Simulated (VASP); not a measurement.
# Al4N in VASP: a series of runs

The runs below take Al4N through single point, with PBE.

Program: VASP 6.6.1. These are calculated values, not measurements. Logs are shortened: lines on timing, memory, paths and dates and some standing lists are left out, and cuts for length are marked.

### 1 The cell of the first run

The cell holds a slab with vacuum, 5 atoms: a = 2.857 Å, b = 4.040 Å, c = 19.743 Å, α = 90.00°, β = 90.00°, γ = 90.00°.

### 2 Single point, PBE

Contents of INCAR:

```
SYSTEM = Al4N
  PREC = Accurate
  ENCUT = 520
  EDIFF = 1E-6
  ISMEAR = 0
  SIGMA = 0.1
  LREAL = .False.
  LASPH = .True.
  NELM = 120
  ALGO = Normal
  ISIF = 2
  LWAVE = .False.
  LCHARG = .True.
  LDIPOL = .True.
  IDIPOL = 3
  DIPOL = 0.5 0.5 0.349
  GGA = PE
  LELF = .True.
  LVHAR = .True.
  LVACPOTAV = .True.
  NBANDS = 16
  GGA_COMPAT = .False.
  NELMDL = -8
```

Contents of KPOINTS:

```
Automatic mesh
0
Gamma
  9 7 1
  0 0 0
```

Contents of POSCAR:

```
Al4N
1.0
    2.8567582918      0.0000000000      0.0000000000
    0.0000000000      4.0400663207      0.0000000000
    0.0000000000      0.0000000000     19.7432786975
Al N
4 1
Direct
    0.5000000000      0.5000000000      0.2026005944
    0.0000000000      0.0000000000      0.2749482105
    0.5000000000      0.5000000000      0.3495466415
    0.0000000000      0.0000000000      0.4175232910
    0.1666666667      0.1000000000      0.5018259761
```

Potentials or basis: VASP PAW PBE potentials, release 64 (Al, N).

The run is started by

```
$ cat potpaw_PBE.64/Al/POTCAR potpaw_PBE.64/N/POTCAR > POTCAR
$ mpirun -np 1 vasp_std > vasp.out
```

OUTCAR:

```text
SYSTEM = Al4N
   PREC = Accurate
   ENCUT = 520
   EDIFF = 1E-6
   ISMEAR = 0
   LREAL = .False.
   LASPH = .True.
   NELM = 120
   ISIF = 2
   GGA = PE
   NELMDL = -8

 ion  position               nearest neighbor table
   1  0.500  0.500  0.203-   2 2.86   2 2.86   2 2.86   2 2.86   3 2.90
   2  0.000  0.000  0.275-   4 2.81   1 2.86   1 2.86   1 2.86   1 2.86   3 2.88   3 2.88   3 2.88
                             3 2.88
   3  0.500  0.500  0.350-   4 2.81   4 2.81   4 2.81   4 2.81   2 2.88   2 2.88   2 2.88   2 2.88
                             1 2.90
   4  0.000  0.000  0.418-   5 1.78   3 2.81   3 2.81   3 2.81   3 2.81   2 2.81
   5  0.167  0.100  0.502-   4 1.78

  LATTYP: Found a simple orthorhombic cell.
 ALAT       =     2.8567582918
 B/A-ratio  =     1.4142135624
 C/A-ratio  =     6.9110777605

  Lattice vectors:

 A1 = (   2.8567582918,   0.0000000000,   0.0000000000)
 A2 = (   0.0000000000,   4.0400663207,   0.0000000000)
 A3 = (   0.0000000000,   0.0000000000,  19.7432786975)

Analysis of symmetry for initial positions (statically):
=====================================================================
 Subroutine PRICEL returns:
 Original cell was already a primitive cell.

 Routine SETGRP: Setting up the symmetry group for a
 simple orthorhombic supercell.

 Subroutine GETGRP returns: Found  1 space group operations
 (whereof  1 operations were pure point group operations)
 out of a pool of  8 trial point group operations.

The static configuration has the point symmetry C_1 .

Analysis of symmetry for dynamics (positions and initial velocities):
=====================================================================
 Subroutine PRICEL returns:
 Original cell was already a primitive cell.

 Routine SETGRP: Setting up the symmetry group for a
 simple orthorhombic supercell.

 Subroutine GETGRP returns: Found  1 space group operations
 (whereof  1 operations were pure point group operations)
 out of a pool of  8 trial point group operations.

The dynamic configuration has the point symmetry C_1 .

 Subroutine INISYM returns: Found  1 space group operations
 (whereof  1 operations are pure point group operations),
 and found     1 'primitive' translations

----------------------------------------------------------------------------------------

                                     Primitive cell

  volume of cell :     227.8669

  direct lattice vectors                    reciprocal lattice vectors
     2.856758292  0.000000000  0.000000000     0.350047116  0.000000000  0.000000000
     0.000000000  4.040066321  0.000000000     0.000000000  0.247520689  0.000000000
     0.000000000  0.000000000 19.743278697     0.000000000  0.000000000  0.050650149

  length of vectors
     2.856758292  4.040066321 19.743278697     0.350047116  0.247520689  0.050650149

  position of ions in fractional coordinates (direct lattice)
     0.500000000  0.500000000  0.202600594
     0.000000000  0.000000000  0.274948210
     0.500000000  0.500000000  0.349546641
     0.000000000  0.000000000  0.417523291
     0.166666667  0.100000000  0.501825976

  ion indices of the primitive-cell ions
   primitive index   ion index
                 1           1
                 2           2
                 3           3
                 4           4
                 5           5

----------------------------------------------------------------------------------------

 KPOINTS: Automatic mesh

Automatic generation of k-mesh.
 Grid dimensions read from file:
 generate k-points for:    9    7    1

 Generating k-lattice:

  Cartesian coordinates                     Fractional coordinates (reciprocal lattice)
     0.038894124  0.000000000  0.000000000     0.111111111  0.000000000  0.000000000
     0.000000000  0.035360098  0.000000000     0.000000000  0.142857143  0.000000000
     0.000000000  0.000000000  0.050650149     0.000000000  0.000000000  1.000000000

  Length of vectors
     0.038894124  0.035360098  0.050650149

  Shift w.r.t. Gamma in fractional coordinates (k-lattice)
     0.000000000  0.000000000  0.000000000

 Subroutine IBZKPT returns following result:
 ===========================================

 Found     32 irreducible k-points:

 Following reciprocal coordinates:
            Coordinates               Weight
  0.000000  0.000000  0.000000      1.000000
  0.111111  0.000000  0.000000      2.000000
  0.222222  0.000000  0.000000      2.000000
  0.333333  0.000000  0.000000      2.000000
  0.444444  0.000000  0.000000      2.000000
  0.000000  0.142857  0.000000      2.000000
[... 16 lines left out ...]
  0.444444 -0.285714  0.000000      2.000000
  0.000000  0.428571  0.000000      2.000000
 [... further k-points ...]
   k-points           NKPTS =     32   k-points in BZ     NKDIM =     32   number of bands    NBANDS=     16
   number of dos      NEDOS =    301   number of ions     NIONS =      5
   total plane-waves  NPLWV = 108000
   dimension x,y,z NGX =    24 NGY =   30 NGZ =  150
   dimension x,y,z NGXF=    48 NGYF=   60 NGZF=  300
   ions per type =               4   1
   NGX,Y,Z   is equivalent  to a cutoff of  13.97, 12.34, 12.63 a.u.
   NGXF,Y,Z  is equivalent  to a cutoff of  27.93, 24.69, 25.26 a.u.
 SYSTEM =  Al4N
   PREC   = accura    normal or accurate (medium, high low for compatibility)
   ISTART =      0    job   : 0-new  1-cont  2-samecut
   ICHARG =      2    charge: 1-file 2-atom 10-const
   ISPIN  =      1    spin polarized calculation?
   LNONCOLLINEAR =      F non collinear calculations
   LSORBIT =      F    spin-orbit coupling
   LASPH  =      T    aspherical Exc in radial PAW
   ENCUT  =  520.0 eV  38.22 Ry    6.18 a.u.   5.31  7.51 36.71*2*pi/ulx,y,z
   NELM   =    120;   NELMIN=  2; NELMDL= -8     # of ELM steps
   EDIFF  = 0.1E-05   stopping-criterion for ELM
   LREAL  =      F    real-space projection
   EDIFFG = 0.1E-04   stopping-criterion for IOM
   NSW    =      0    number of steps for IOM
   IBRION =     -1    ionic relax: 0-MD 1-quasi-New 2-CG
   NFREE  =      0    steps in history (QN), initial steepest desc. (CG)
   ISIF   =      2    stress and relaxation
   ISYM   =      2    0-nonsym 1-usesym 2-fastsym
   POTIM  = 0.5000    time-step for ionic-motion
   TEBEG  =    0.0;   TEEND  =   0.0 temperature during run
   PSTRESS=    0.0 pullay stress
   NELECT =      17.0000    total number of electrons
   NUPDOWN=      -1.0000    fix difference up-down
   EMIN   =  10.00;   EMAX   =-10.00  energy-range for DOS
   EFERMI =   0.00;   METHOD = LEGACY
   ISMEAR =     0;   SIGMA  =   0.10  broadening in eV -4-tet -1-fermi 0-gaus
   EFERMI_NEDOS =   21; number of points for ismear=-14 and -15
   IALGO  =     38    algorithm
   IMIX   =      4    mixing-type and parameters
     AMIX     =   0.40;   BMIX     =  1.00
     AMIX_MAG =   1.60;   BMIX_MAG =  1.00
  volume/ion in A,a.u.               =      45.57       307.54
  Fermi-wavevector in a.u.,A,eV,Ry     =   0.689177  1.302356  6.462289  0.474965
  Thomas-Fermi vector in A             =   1.770187
   LORBIT       =      0    0 simple, 1 ext, 2 COOP (PROOUT), +10 PAW based schemes
   GGA     = PE    functional components
   LHFCALC =     F    Hartree Fock is set to
   AEXX    =    0.0000 exact exchange contribution
   IVDW    =     0    specifies the selected vdW correction
   LEPSILON=     F    determine dielectric tensor
   LRPA    =     F    only Hartree local field effects (RPA)
 non-spin polarized calculation
 Gauss-broadening in eV      SIGMA  =   0.10
  energy-cutoff  :      520.00
  volume of cell :      227.87
 maximum number of plane-waves:      6163
 NGX is ok and might be reduce to    24
   NGX = 11   NGY = 15   NGZ = 73

 number of electron      17.0000000 magnetization

 dipolmoment           0.000000      0.000000      0.275226 electrons x Angstroem

 Free energy of the ion-electron system (eV)
  ---------------------------------------------------
  ext. energy  EPLUGINS =         0.00000000
  ---------------------------------------------------
  free energy    TOTEN  =       -18.57899149 eV

  energy without entropy =      -18.56652553  energy(sigma->0) =      -18.57275851

 E-fermi :  -1.7771     XC(G=0):  -4.4089

 val. band max:       -1.8005916496   @ k =   0.1111  -0.1429   0.0000
 cond. band min:      -1.7730272025   @ k =   0.4444  -0.2857   0.0000
 fundamental gap:      0.0275644470
 Fermi energy:        -1.7771239834

 k-point     1 :       0.0000    0.0000    0.0000
  band No.  band energies     occupation
      1     -14.5960      2.00000
      2     -11.8354      2.00000
      3      -9.1828      2.00000
      4      -5.6489      2.00000
      5      -3.8316      2.00000
      6      -3.2443      2.00000
[... 8 lines left out ...]
     15       3.3065      0.00000
     16       4.2029      0.00000

 k-point     2 :       0.1111    0.0000    0.0000
  band No.  band energies     occupation
      1     -14.5054      2.00000
      2     -11.6173      2.00000
      3      -8.9707      2.00000
      4      -5.4540      2.00000
      5      -3.6318      2.00000
      6      -3.1230      2.00000
[... 8 lines left out ...]
     15       2.7925      0.00000
     16       3.7739      0.00000

 k-point     3 :       0.2222    0.0000    0.0000
  band No.  band energies     occupation
      1     -14.2633      2.00000
      2     -10.9642      2.00000
      3      -8.3383      2.00000
      4      -4.8932      2.00000
      5      -3.0423      2.00000
      6      -2.8244      2.00000
[... 8 lines left out ...]
     15       2.8927      0.00000
     16       3.3988      0.00000
[... 362 lines left out ...]
 k-point    23 :       0.4444   -0.2857    0.0000
  band No.  band energies     occupation
      1     -13.7122      2.00000
      2      -7.6720      2.00000
      3      -5.8193      2.00000
      4      -5.2934      2.00000
      5      -4.1028      2.00000
      6      -3.8886      2.00000
[... 8 lines left out ...]
     15       2.0936      0.00000
     16       3.3075      0.00000

 k-point    24 :       0.0000    0.4286    0.0000
  band No.  band energies     occupation
      1     -14.4975      2.00000
      2     -10.2320      2.00000
      3      -9.0025      2.00000
      4      -7.6466      2.00000
      5      -6.4504      2.00000
      6      -4.3496      2.00000
[... 8 lines left out ...]
     15       5.0712      0.00000
     16       5.7205      0.00000

 [... further k-points ...]

------------------------ aborting loop because EDIFF is reached ----------------------------------------

  FORCE on cell =-STRESS in cart. coord.  units (eV):
  Direction    XX          YY          ZZ          XY          YZ          ZX
  --------------------------------------------------------------------------------------
  -------------------------------------------------------------------------------------
  Total       -4.0790866      0.3046282     -0.4612033      0.2291492      0.0299133      1.5033108
  in kB      -28.6808646      2.1419013     -3.2428114      1.6111934      0.2103265     10.5700757
  external PRESSURE =      -9.9272582 kB  Pullay stress =       0.0000000 kB

 VOLUME and BASIS-vectors are now :
 -----------------------------------------------------------------------------
  energy-cutoff  :      520.00
  volume of cell :      227.87
      direct lattice vectors                 reciprocal lattice vectors
     2.856758292  0.000000000  0.000000000     0.350047116  0.000000000  0.000000000
     0.000000000  4.040066321  0.000000000     0.000000000  0.247520689  0.000000000
     0.000000000  0.000000000 19.743278697     0.000000000  0.000000000  0.050650149

 POSITION                                       TOTAL-FORCE (eV/Angst)
 -----------------------------------------------------------------------------------
      1.42838      2.02003      4.00000         0.015087      0.051589      0.308513
      0.00000      0.00000      5.42838        -0.004539      0.022353     -0.228341
      1.42838      2.02003      6.90120        -0.060041      0.024449     -0.102050
      0.00000      0.00000      8.24328        -0.836152     -0.305594     -0.009787
      0.47613      0.40401      9.90769         0.885644      0.207202      0.031665
 -----------------------------------------------------------------------------------
    total drift:                               -0.000018      0.000025     -0.000054

  FREE ENERGIE OF THE ION-ELECTRON SYSTEM (eV)
  ---------------------------------------------------
  free  energy   TOTEN  =       -18.5789914949 eV

  energy  without entropy=      -18.5665255320  energy(sigma->0) =      -18.57275851

 vacuum level on the upper side and lower side of the slab         6.564         2.250
```

Wall time 3 min (1 thread of Intel Xeon 8481C, shared host); peak memory 0.36 GiB.

What came out:

```yaml
Free_energy: -18.5790 eV
Largest_force: 0.910 eV/Å
Band_gap_on_the_k_mesh: zero (an odd number of electrons rules out a gap without spin polarisation)
```

Forces on the atoms (eV/Å):
```
Al   0.015  0.052  0.309
Al  -0.005  0.022 -0.228
Al  -0.060  0.024 -0.102
Al  -0.836 -0.306 -0.010
N    0.886  0.207  0.032
```

Levels at points of the mesh, in eV from the Fermi level:
```csv
k point,band 4,band 5,band 6,band 7,band 8,band 9,band 10,band 11,band 12,band 13
"(0.00, 0.00, 0.00)",-3.87,-2.05,-1.47,-0.65,-0.39,0.41,0.93,1.26,2.48,3.66
```

### 3 Single point, PBE

Contents of INCAR:

```
PREC = Accurate
ENCUT = 520
EDIFF = 1E-6
ISMEAR = 0
SIGMA = 0.1
LREAL = False
LASPH = True
NELM = 120
ALGO = Normal
ISIF = 2
LWAVE = False
LCHARG = False
LDIPOL = True
IDIPOL = 3
DIPOL = 0.5 0.5 0.344
GGA = PE
NBANDS = 16
GGA_COMPAT = False
NELMDL = -8
```

Contents of KPOINTS:

```
Automatic mesh
0
Gamma
  9 7 1
```

Changes to POSCAR since step 2:

```diff
@@ -12,2 +12,2 @@
     0.0000000000      0.0000000000      0.4175232910
-    0.1666666667      0.1000000000      0.5018259761
+    0.1666666667      0.3000000000      0.4733253881
```

Potentials or basis: VASP PAW PBE potentials, release 64 (Al, N).

The run is started by

```
$ cat potpaw_PBE.64/Al/POTCAR potpaw_PBE.64/N/POTCAR > POTCAR
$ mpirun -np 1 vasp_std > vasp.out
```

It took 2.5 min on 1 thread of Intel Xeon 8481C, shared host; peak memory 0.36 GiB.

Results (log left out):

- Free energy: -19.2839 eV
- Largest force: 2.913 eV/Å
- Band gap on the k mesh: zero (an odd number of electrons rules out a gap without spin polarisation)

Forces in eV/Å, atoms in the order of the input:
```
Al   0.015  0.022  0.201
Al  -0.042  0.041 -0.153
Al  -0.273  0.013  0.674
Al  -1.175 -2.558 -0.749
N    1.475  2.483  0.027
```

Levels at points of the mesh, in eV from the Fermi level:
```
           k point  band 5  band 6  band 7  band 8  band 9  band 10  band 11  band 12
(0.00, 0.00, 0.00)   -2.31   -2.01   -1.05   -0.38   -0.09     0.72     1.54     2.66
```

The gap in the log of VASP goes by the Fermi energy; the results here count the filled bands.